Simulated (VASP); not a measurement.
Set up this calculation in VASP 6.6.1, as the native input.

- Task: relaxation of shape and atoms at fixed volume
- Functional: PBEsol
- Potentials or basis: VASP PAW PBE potentials, release 64 (Pa, Pt, Si)
- Cutoff: 600 eV
- k mesh: 8 × 8 × 8
- Occupations: gaussian, width 0.05 eV
- Spin: collinear spin
- Starting moments: [0.05, 0.0, 0.0] μB
- Dipole correction: no
- Further INCAR settings: ALGO = Normal; EDIFF = 1e-06; IBRION = 2; EDIFFG = -0.01; NSW = 60; ISIF = 4

The structure of PaSiPt lies in POSCAR:

```
PaSiPt
1.0
    4.2009374076     -0.0000000001      0.0000000000
   -2.1004687037      3.6381185147      0.0000000000
    0.0000000000      0.0000000000      3.7186250661
Pa Pt Si
1 1 1
Direct
    0.0000000000      0.0000000000      0.0000000000
    0.6666666667      0.3333333333      0.5000000000
    0.3333333333      0.6666666667      0.5000000000
```

One way to write it, as run:

INCAR

```
PREC = Accurate
ENCUT = 600
EDIFF = 1E-6
ISMEAR = 0
SIGMA = 0.05
LREAL = F
LASPH = T
NELM = 150
ALGO = Normal
ISIF = 4
LWAVE = F
LCHARG = F
ISPIN = 2
MAGMOM = 0.05 0 0
LORBIT = 11
LMAXMIX = 6
GGA = PS
IBRION = 2
NSW = 60
EDIFFG = -0.01
```

KPOINTS

```
Automatic mesh
0
Gamma
  8 8 8
```

Potentials or basis: VASP PAW PBE potentials, release 64 (Pa, Pt, Si).

Command:

```sh
$ cat potpaw_PBE.64/Pa/POTCAR potpaw_PBE.64/Pt/POTCAR potpaw_PBE.64/Si/POTCAR > POTCAR
$ mpirun -np 1 vasp_std > vasp.out
```

It gave:

The pressure after relaxing is 0.0 GPa, the net moment is 0.00 μB per cell and the valence electrons inside the program's atomic spheres are Pa 10.61; Pt 9.65; Si 1.68.

Caveat: the PAW data sets were made with another functional, which shifts forces and pressure a little.

Wall time 110 s on 1 thread of AMD EPYC 7R13 Processor (Zen 3), with other jobs on the host, peak memory 0.29 GiB.
